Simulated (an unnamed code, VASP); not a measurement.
**Pt: VASP beside the unnamed code**

```
Pt
1.0
     0.00000    1.96000    1.96000
     1.96000    0.00000    1.96000
     1.96000    1.96000    0.00000
Pt
1
Direct
  0.00000 0.00000 0.00000
```

Alike in both runs: task single point; functional LDA; k mesh 8 × 8 × 8; occupations gaussian, width 0.1 eV; no spin polarisation.

|  | VASP | unnamed code |
| --- | --- | --- |
| version | VASP 6.6.1 | unnamed code |
| potentials or method | VASP PAW LDA potentials, release 64 (Pt), cutoff 500 eV | scalar-relativistic, plane waves, PAW |
| valence electrons in the cell | 10 | 18 |

The unnamed code gave:

| Quantity | Value |
| --- | --- |
| gap on the k mesh at the Fermi level (eV) | none |
| pressure (GPa) | -6.5 |

Question: What did VASP give for the same quantities?

Answer: gap on the k mesh at the Fermi level (eV): none; pressure (GPa): -5.8.

LDA's correlation is that of Perdew and Zunger in VASP and of Perdew and Wang (1992) in the unnamed code. A gap of «none» marks a metal or a gap that the smearing closes. VASP's potentials hold 10 valence electrons a cell and the unnamed code's 18, so a difference there can come from the potentials and not from the codes.

Neither program's run includes spin-orbit coupling.

How long it took:

|  | VASP | unnamed code |
| --- | --- | --- |
| wall time | not given | 0.35 s |
| run on | 1 core | 2 threads |
| processor | AMD EPYC 7R43 (Zen 3) | AMD EPYC 7R13 (Zen 3) |
| launch command | `mpirun -np 1 vasp_std > vasp.out` | `dft run input.yaml --threads 2 --pin off --max-ram 32768MiB --backend cpu --events-out ev --progress --plain --runs-dir out` |

Each run was timed once on a host shared with other jobs, which can slow it. A time includes anything else that the run computed. The unnamed code was a development build. These times show the scale of the cost.
